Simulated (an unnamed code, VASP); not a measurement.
# PtSe2: VASP beside the unnamed code

```
Se Pt
1.0
     3.72700    0.00000    0.00000
    -1.86350    3.22768    0.00000
     0.00000    0.00000   39.10000
Se Pt
4 2
Direct
  0.66667 0.33333 0.23065
  0.33333 0.66667 0.29763
  0.66667 0.33333 0.35838
  0.33333 0.66667 0.42536
  0.00000 0.00000 0.26455
  0.00000 0.00000 0.39146
```

Alike in both runs: functional PBE; dispersion D3(BJ); k mesh 12 × 12 × 1; occupations gaussian, width 0.02 eV; no spin polarisation.

The unnamed code relaxed the structure, and its values are those at the end. VASP's run is a single point on that final structure, the one shown.

|  | VASP | unnamed code |
| --- | --- | --- |
| version | VASP 6.6.1 | unnamed code |
| potentials or method | VASP PAW PBE potentials, release 64 (Se, Pt) | scalar-relativistic, plane waves, PAW |
| plane-wave cutoff (eV) | 520 | 420 |
| valence electrons in the cell | 44 | 100 |

|  | VASP | unnamed code | unnamed code less VASP |
| --- | --- | --- | --- |
| gap on the k mesh at the Fermi level (eV) | 0.25 | 0.26 | +0.012 |
| least direct gap on the mesh (eV) | 0.93 | 0.94 | +0.008 |

VASP's potentials hold 44 valence electrons a cell and the unnamed code's 100, so a difference there can come from the potentials and not from the codes. The unnamed code's warnings: slab cell height set.

Spin-orbit coupling is off throughout.

How long it took:

- unnamed code: 54 s of wall time on 4 threads of an AMD EPYC 7R43 (Zen 3), started by `dft run input.yaml --threads 4 --pin off --max-ram 14336MiB --backend cpu --events-out ev --progress --plain --runs-dir out`.

Each run was timed once on a shared host, so it is rough. The unnamed code's time covers its whole relaxation, of 5 steps. The unnamed code was a development build.
